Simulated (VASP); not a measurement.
Wanted: the native input for a VASP 6.6.1 run.

- Task: single point
- Functional: PBEsol
- Potentials or basis: VASP PAW PBE potentials, release 64 (Al)
- Cutoff: 500 eV
- k mesh: 6 × 6 × 4
- Occupations: gaussian, width 0.1 eV
- Spin: no spin polarisation
- Dipole correction: no
- Further INCAR settings: ALGO = Normal; EDIFF = 1e-06; NBANDS = 10

The structure of Al lies in POSCAR:

```
Al
1.0
    2.6395769422      0.0000000000      0.0000000000
   -1.3197884711      2.2859406872      0.0000000000
    0.0000000000      0.0000000000      4.0983948487
Al
2
Direct
    0.3333333333      0.6666666667      0.2500000000
    0.6666666667      0.3333333333      0.7500000000
```

This isn't the form of Al at room conditions, which is fcc.

One way to write it, as run:

INCAR

```
SYSTEM = Al
PREC = Accurate ; ENCUT = 500
EDIFF = 1E-6 ; ISMEAR = 0
SIGMA = 0.1 ; LREAL = .FALSE.
LASPH = .TRUE. ; NELM = 120
ALGO = Normal ; ISIF = 2
LWAVE = .FALSE. ; LCHARG = .FALSE.
GGA = PS ; NBANDS = 10
GGA_COMPAT = .FALSE.
```

KPOINTS

```
Automatic mesh
0
G
  6 6 4
  0 0 0
```

Potentials or basis: VASP PAW PBE potentials, release 64 (Al).

Command:

```console
$ cat potpaw_PBE.64/Al/POTCAR > POTCAR
$ mpirun -np 1 vasp_std > vasp.out
```

Results of the run:

The pressure is 41.3 GPa. The band gap on the k mesh is zero (bands 3 and 4 overlap by 9.17 eV).

Caveat: the k points lie up to 0.46 Å⁻¹ apart, too coarse for converged energies and pressures of a metal; the PAW data sets were made with another functional, which shifts forces and pressure a little.

Wall time 3.7 s on 1 thread of Intel Xeon 8481C, with other jobs on the host, peak memory 0.12 GiB.
